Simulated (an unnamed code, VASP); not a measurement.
Two plane-wave programs on Ga3P

INCAR

```
PREC = Accurate ; ENCUT = 520
EDIFF = 1E-7 ; ISMEAR = 0
SIGMA = 0.1 ; LREAL = F
LASPH = T ; NELM = 100
ALGO = Normal ; ISIF = 2
LWAVE = F ; LCHARG = F
GGA = PE ; NBANDS = 30
```

The input KPOINTS:

```
regular mesh
0
Gamma
  4 4 4
```

POSCAR

```
Ga3P
1.0
    4.0730703278      0.0000000000      0.0000000000
    0.0000000000      4.0730703278      0.0000000000
    0.0000000000      0.0000000000      4.0312048498
Ga P
3 1
Direct
    0.0000000000      0.5000000000      0.5000000000
    0.5000000000      0.0000000000      0.5000000000
    0.5000000000      0.5000000000      0.0000000000
    0.0000000000      0.0000000000      0.0000000000
```

Input for the unnamed code:

```yaml
crystal:
  lattice:
    - [4.0730703278, 0.0, 0.0]
    - [0.0, 4.0730703278, 0.0]
    - [0.0, 0.0, 4.0312048498]
  atoms:
    - { symbol: Ga, position: [0.0, 0.5, 0.5] }
    - { symbol: Ga, position: [0.5, 0.0, 0.5] }
    - { symbol: Ga, position: [0.5, 0.5, 0.0] }
    - { symbol: P, position: [0.0, 0.0, 0.0] }
basis:
  ecutwfc: 420
kpoints:
  mp_grid: { grid: [4, 4, 4] }
hamiltonian:
  xc: pbe
scf:
  occupations: { method: gaussian, width: 0.1 }
  lower_state_search: "off"
output:
  forces: true
  stress: true
  eigenvalues: true
```

Alike in both runs: task single point; functional PBE; k mesh 4 × 4 × 4; occupations gaussian, width 0.1 eV; no spin polarisation.

```csv
,VASP,unnamed code
version,VASP 6.6.1,unnamed code
potentials or method,"VASP PAW PBE potentials, release 64 (Ga_d, P)","scalar-relativistic, plane waves, PAW"
plane-wave cutoff (eV),520,420
valence electrons in the cell,44,44
```

The unnamed code gave:

```
gap on the k mesh at the Fermi level (eV)                     : none
pressure (GPa)                                                : 4.3
traceless stress, the component that is largest in VASP (GPa) : 0.08
```

**Question.** Which values does VASP return?

**Answer.** gap on the k mesh at the Fermi level (eV): none; pressure (GPa): 4.3; traceless stress, the component that is largest in VASP (GPa): 0.09.

A gap of «none» marks a metal or a gap that the smearing closes.

The k mesh is coarse, so the values compare programs but aren't converged.

Run times:

|  | unnamed code | VASP |
| --- | --- | --- |
| wall time | 3.5 s | not given |
| run on | 1 thread | 1 core |
| processor | Intel Xeon Platinum 8259CL (Skylake/Cascade Lake) | Intel Xeon 6975P-C (Granite Rapids) |
| launch command | `dft run input.yaml --threads 1 --pin off --max-ram 2560MiB --backend cpu --events-out ev --progress --plain --runs-dir out` | `mpirun -np 1 vasp_std > vasp.out` |

Each run was timed once on a shared host, so it is rough. A time includes anything else that the run computed. The unnamed code was a development build.
